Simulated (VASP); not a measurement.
# ScF3 (Pm-3m) in VASP: a series of runs

ScF3 is run at these levels: LDA; tasks: single point.

Everything below comes from runs of VASP 6.6.1. Logs are shortened: lines on timing, memory, paths and dates and some standing lists are left out, and cuts for length are marked.

## Step 1: The cell of the first run

The structure is cubic, space group Pm-3m (No. 221). Conventional cell: a = 3.874 Å, b = 3.874 Å, c = 3.874 Å, α = 90.00°, β = 90.00°, γ = 90.00°. Sc (site symmetry m-3m) has 6 F at 1.94 Å within 2.6 Å. Within 2.6 Å of F (site symmetry 4/mmm) lie 2 Sc at 1.94 Å.

## Step 2: Single point, LDA

Contents of INCAR:

```
PREC = Accurate
ENCUT = 600
EDIFF = 1E-6
ISMEAR = 0
SIGMA = 0.01
LREAL = F
LASPH = T
NELM = 120
ALGO = Normal
ISIF = 2
LWAVE = F
LCHARG = T
GGA = CA
LELF = T
LVHAR = T
NBANDS = 24
GGA_COMPAT = F
```

Contents of KPOINTS:

```
regular mesh
0
Gamma
  6 6 6
```

Contents of POSCAR:

```
ScF3
1.0
    3.8739778813      0.0000000000      0.0000000000
    0.0000000000      3.8739778813      0.0000000000
    0.0000000000      0.0000000000      3.8739778813
Sc F
1 3
Direct
    0.0000000000      0.0000000000      0.0000000000
    0.5000000000      0.0000000000      0.0000000000
    0.0000000000      0.5000000000      0.0000000000
    0.0000000000      0.0000000000      0.5000000000
```

Potentials or basis: VASP PAW LDA potentials, release 64 (Sc_sv, F).

Run with:

```sh
$ cat potpaw_LDA.64/Sc_sv/POTCAR potpaw_LDA.64/F/POTCAR > POTCAR
$ mpirun -np 1 vasp_std > vasp.out
```

OUTCAR:

```text
PREC = Accurate
   ENCUT = 600
   EDIFF = 1E-6
   ISMEAR = 0
   LREAL = F
   LASPH = T
   NELM = 120
   ISIF = 2
   GGA = CA

 ion  position               nearest neighbor table
   1  0.000  0.000  0.000-   2 1.94   3 1.94   4 1.94   4 1.94   3 1.94   2 1.94
   2  0.500  0.000  0.000-   1 1.94   1 1.94
   3  0.000  0.500  0.000-   1 1.94   1 1.94
   4  0.000  0.000  0.500-   1 1.94   1 1.94

  LATTYP: Found a simple cubic cell.
 ALAT       =     3.8739778813

  Lattice vectors:

 A1 = (   3.8739778813,   0.0000000000,   0.0000000000)
 A2 = (   0.0000000000,   3.8739778813,   0.0000000000)
 A3 = (   0.0000000000,   0.0000000000,   3.8739778813)

Analysis of symmetry for initial positions (statically):
=====================================================================
 Subroutine PRICEL returns:
 Original cell was already a primitive cell.

 Routine SETGRP: Setting up the symmetry group for a
 simple cubic supercell.

 Subroutine GETGRP returns: Found 48 space group operations
 (whereof 48 operations were pure point group operations)
 out of a pool of 48 trial point group operations.

The static configuration has the point symmetry O_h .

Analysis of symmetry for dynamics (positions and initial velocities):
=====================================================================
 Subroutine PRICEL returns:
 Original cell was already a primitive cell.

 Routine SETGRP: Setting up the symmetry group for a
 simple cubic supercell.

 Subroutine GETGRP returns: Found 48 space group operations
 (whereof 48 operations were pure point group operations)
 out of a pool of 48 trial point group operations.

The dynamic configuration has the point symmetry O_h .

 Subroutine INISYM returns: Found 48 space group operations
 (whereof 48 operations are pure point group operations),
 and found     1 'primitive' translations

----------------------------------------------------------------------------------------

                                     Primitive cell

  volume of cell :      58.1395

  direct lattice vectors                    reciprocal lattice vectors
     3.873977881  0.000000000  0.000000000     0.258132604  0.000000000  0.000000000
     0.000000000  3.873977881  0.000000000     0.000000000  0.258132604  0.000000000
     0.000000000  0.000000000  3.873977881     0.000000000  0.000000000  0.258132604

  length of vectors
     3.873977881  3.873977881  3.873977881     0.258132604  0.258132604  0.258132604

  position of ions in fractional coordinates (direct lattice)
     0.000000000  0.000000000  0.000000000
     0.500000000  0.000000000  0.000000000
     0.000000000  0.500000000  0.000000000
     0.000000000  0.000000000  0.500000000

  ion indices of the primitive-cell ions
   primitive index   ion index
                 1           1
                 2           2
                 3           3
                 4           4

----------------------------------------------------------------------------------------

 KPOINTS: regular mesh

Automatic generation of k-mesh.
 Grid dimensions read from file:
 generate k-points for:    6    6    6

 Generating k-lattice:

  Cartesian coordinates                     Fractional coordinates (reciprocal lattice)
     0.043022101  0.000000000  0.000000000     0.166666667  0.000000000  0.000000000
     0.000000000  0.043022101  0.000000000     0.000000000  0.166666667  0.000000000
     0.000000000  0.000000000  0.043022101     0.000000000  0.000000000  0.166666667

  Length of vectors
     0.043022101  0.043022101  0.043022101

  Shift w.r.t. Gamma in fractional coordinates (k-lattice)
     0.000000000  0.000000000  0.000000000

 Subroutine IBZKPT returns following result:
 ===========================================

 Found     20 irreducible k-points:

 Following reciprocal coordinates:
            Coordinates               Weight
  0.000000  0.000000  0.000000      1.000000
  0.166667  0.000000  0.000000      6.000000
  0.333333  0.000000  0.000000      6.000000
  0.500000  0.000000  0.000000      3.000000
  0.166667  0.166667  0.000000     12.000000
  0.333333  0.166667  0.000000     24.000000
[... 12 lines left out ...]
  0.500000  0.500000  0.333333      6.000000
  0.500000  0.500000  0.500000      1.000000
   k-points           NKPTS =     20   k-points in BZ     NKDIM =     20   number of bands    NBANDS=     24
   number of dos      NEDOS =    301   number of ions     NIONS =      4
   total plane-waves  NPLWV =  32768
   dimension x,y,z NGX =    32 NGY =   32 NGZ =   32
   dimension x,y,z NGXF=    64 NGYF=   64 NGZF=   64
   ions per type =               1   3
   NGX,Y,Z   is equivalent  to a cutoff of  13.73, 13.73, 13.73 a.u.
   NGXF,Y,Z  is equivalent  to a cutoff of  27.46, 27.46, 27.46 a.u.
 SYSTEM =  unknown system
   PREC   = accura    normal or accurate (medium, high low for compatibility)
   ISTART =      0    job   : 0-new  1-cont  2-samecut
   ICHARG =      2    charge: 1-file 2-atom 10-const
   ISPIN  =      1    spin polarized calculation?
   LNONCOLLINEAR =      F non collinear calculations
   LSORBIT =      F    spin-orbit coupling
   LASPH  =      T    aspherical Exc in radial PAW
   ENCUT  =  600.0 eV  44.10 Ry    6.64 a.u.   7.74  7.74  7.74*2*pi/ulx,y,z
   NELM   =    120;   NELMIN=  2; NELMDL= -5     # of ELM steps
   EDIFF  = 0.1E-05   stopping-criterion for ELM
   LREAL  =      F    real-space projection
   EDIFFG = 0.1E-04   stopping-criterion for IOM
   NSW    =      0    number of steps for IOM
   IBRION =     -1    ionic relax: 0-MD 1-quasi-New 2-CG
   NFREE  =      0    steps in history (QN), initial steepest desc. (CG)
   ISIF   =      2    stress and relaxation
   ISYM   =      2    0-nonsym 1-usesym 2-fastsym
   POTIM  = 0.5000    time-step for ionic-motion
   TEBEG  =    0.0;   TEEND  =   0.0 temperature during run
   PSTRESS=    0.0 pullay stress
   NELECT =      32.0000    total number of electrons
   NUPDOWN=      -1.0000    fix difference up-down
   EMIN   =  10.00;   EMAX   =-10.00  energy-range for DOS
   EFERMI =   0.00;   METHOD = LEGACY
   ISMEAR =     0;   SIGMA  =   0.01  broadening in eV -4-tet -1-fermi 0-gaus
   EFERMI_NEDOS =   21; number of points for ismear=-14 and -15
   IALGO  =     38    algorithm
   IMIX   =      4    mixing-type and parameters
     AMIX     =   0.40;   BMIX     =  1.00
     AMIX_MAG =   1.60;   BMIX_MAG =  1.00
  volume/ion in A,a.u.               =      14.53        98.09
  Fermi-wavevector in a.u.,A,eV,Ry     =   1.341635  2.535322 24.490273  1.799984
  Thomas-Fermi vector in A             =   2.469853
   LORBIT       =      0    0 simple, 1 ext, 2 COOP (PROOUT), +10 PAW based schemes
   GGA     = CA    functional components
   LHFCALC =     F    Hartree Fock is set to
   AEXX    =    0.0000 exact exchange contribution
   IVDW    =     0    specifies the selected vdW correction
   LEPSILON=     F    determine dielectric tensor
   LRPA    =     F    only Hartree local field effects (RPA)
 non-spin polarized calculation
 Gauss-broadening in eV      SIGMA  =   0.01
  energy-cutoff  :      600.00
  volume of cell :       58.14
 maximum number of plane-waves:      1980
 NGX is ok and might be reduce to    32

 number of electron      31.9999951 magnetization

 Free energy of the ion-electron system (eV)
  ---------------------------------------------------
  ext. energy  EPLUGINS =         0.00000000
  ---------------------------------------------------
  free energy    TOTEN  =       -29.42977062 eV

  energy without entropy =      -29.42977062  energy(sigma->0) =      -29.42977062

 E-fermi :  -3.2634     XC(G=0):  -9.3519

 val. band max:       -3.3566001204   @ k =   0.5000   0.5000   0.5000
 cond. band min:       3.3497768354   @ k =   0.0000   0.0000   0.0000
 fundamental gap:      6.7063769558
 Fermi energy:        -3.2633647034

 k-point     1 :       0.0000    0.0000    0.0000
  band No.  band energies     occupation
      1     -47.9283      2.00000
      2     -27.0811      2.00000
      3     -27.0811      2.00000
      4     -27.0811      2.00000
      5     -23.2215      2.00000
      6     -22.9352      2.00000
[... 16 lines left out ...]
     23      12.9738      0.00000
     24      12.9738      0.00000

 k-point     2 :       0.1667    0.0000    0.0000
  band No.  band energies     occupation
      1     -47.9259      2.00000
      2     -27.3013      2.00000
      3     -27.0791      2.00000
      4     -27.0791      2.00000
      5     -23.1502      2.00000
      6     -22.9332      2.00000
[... 16 lines left out ...]
     23      11.5984      0.00000
     24      13.2714      0.00000

 k-point     3 :       0.3333    0.0000    0.0000
  band No.  band energies     occupation
      1     -47.9211      2.00000
      2     -27.6655      2.00000
      3     -27.0751      2.00000
      4     -27.0751      2.00000
      5     -23.1217      2.00000
      6     -22.9291      2.00000
[... 16 lines left out ...]
     23       9.8077      0.00000
     24      13.9476      0.00000

 k-point     4 :       0.5000    0.0000    0.0000
  band No.  band energies     occupation
      1     -47.9187      2.00000
      2     -27.8219      2.00000
      3     -27.0730      2.00000
      4     -27.0730      2.00000
      5     -23.1152      2.00000
      6     -22.9270      2.00000
[... 16 lines left out ...]
     23       8.9015      0.00000
     24      14.3442      0.00000

 k-point     5 :       0.1667    0.1667    0.0000
  band No.  band energies     occupation
      1     -47.9235      2.00000
      2     -27.3020      2.00000
      3     -27.2961      2.00000
      4     -27.0771      2.00000
      5     -23.0646      2.00000
      6     -22.6813      2.00000
[... 343 lines left out ...]
 k-point    18 :       0.5000    0.3333    0.3333
  band No.  band energies     occupation
      1     -47.9044      2.00000
      2     -27.8064      2.00000
      3     -27.6501      2.00000
      4     -27.6461      2.00000
      5     -21.9587      2.00000
      6     -21.9114      2.00000
[... 16 lines left out ...]
     23      10.3946      0.00000
     24      11.1287      0.00000

 k-point    19 :       0.5000    0.5000    0.3333
  band No.  band energies     occupation
      1     -47.9020      2.00000
      2     -27.8039      2.00000
      3     -27.8039      2.00000
      4     -27.6456      2.00000
      5     -21.9333      2.00000
      6     -21.5968      2.00000
[... 16 lines left out ...]
     23      11.0199      0.00000
     24      11.0199      0.00000

 k-point    20 :       0.5000    0.5000    0.5000
  band No.  band energies     occupation
      1     -47.8996      2.00000
      2     -27.8013      2.00000
      3     -27.8013      2.00000
      4     -27.8013      2.00000
      5     -21.5952      2.00000
      6     -21.5952      2.00000
[... 16 lines left out ...]
     23      12.3696      0.00000
     24      12.3696      0.00000

------------------------ aborting loop because EDIFF is reached ----------------------------------------

  FORCE on cell =-STRESS in cart. coord.  units (eV):
  Direction    XX          YY          ZZ          XY          YZ          ZX
  --------------------------------------------------------------------------------------
  -------------------------------------------------------------------------------------
  Total        3.8017108      3.8017108      3.8017108     -0.0000000      0.0000000     -0.0000000
  in kB      104.7654910    104.7654910    104.7654910     -0.0000000      0.0000000     -0.0000000
  external PRESSURE =     104.7654910 kB  Pullay stress =       0.0000000 kB

 VOLUME and BASIS-vectors are now :
 -----------------------------------------------------------------------------
  energy-cutoff  :      600.00
  volume of cell :       58.14
      direct lattice vectors                 reciprocal lattice vectors
     3.873977881  0.000000000  0.000000000     0.258132604  0.000000000  0.000000000
     0.000000000  3.873977881  0.000000000     0.000000000  0.258132604  0.000000000
     0.000000000  0.000000000  3.873977881     0.000000000  0.000000000  0.258132604

 POSITION                                       TOTAL-FORCE (eV/Angst)
 -----------------------------------------------------------------------------------
      0.00000      0.00000      0.00000         0.000000      0.000000      0.000000
      1.93699      0.00000      0.00000         0.000000      0.000000      0.000000
      0.00000      1.93699      0.00000         0.000000      0.000000      0.000000
      0.00000      0.00000      1.93699         0.000000      0.000000      0.000000
 -----------------------------------------------------------------------------------
    total drift:                                0.000000      0.000000     -0.000000

  FREE ENERGIE OF THE ION-ELECTRON SYSTEM (eV)
  ---------------------------------------------------
  free  energy   TOTEN  =       -29.4297706242 eV

  energy  without entropy=      -29.4297706242  energy(sigma->0) =      -29.42977062
```

Run time: 67 s. Hardware: 1 thread of Intel Xeon 8481C, shared host; peak memory 0.17 GiB.

What came out:

- Free energy: -29.4298 eV
- Pressure: 10.5 GPa
- Band gap on the k mesh: 6.71 eV (least direct gap 7.23 eV)

Caveat: the cell stands under pressure.

(Continued in part 2 of 2.)
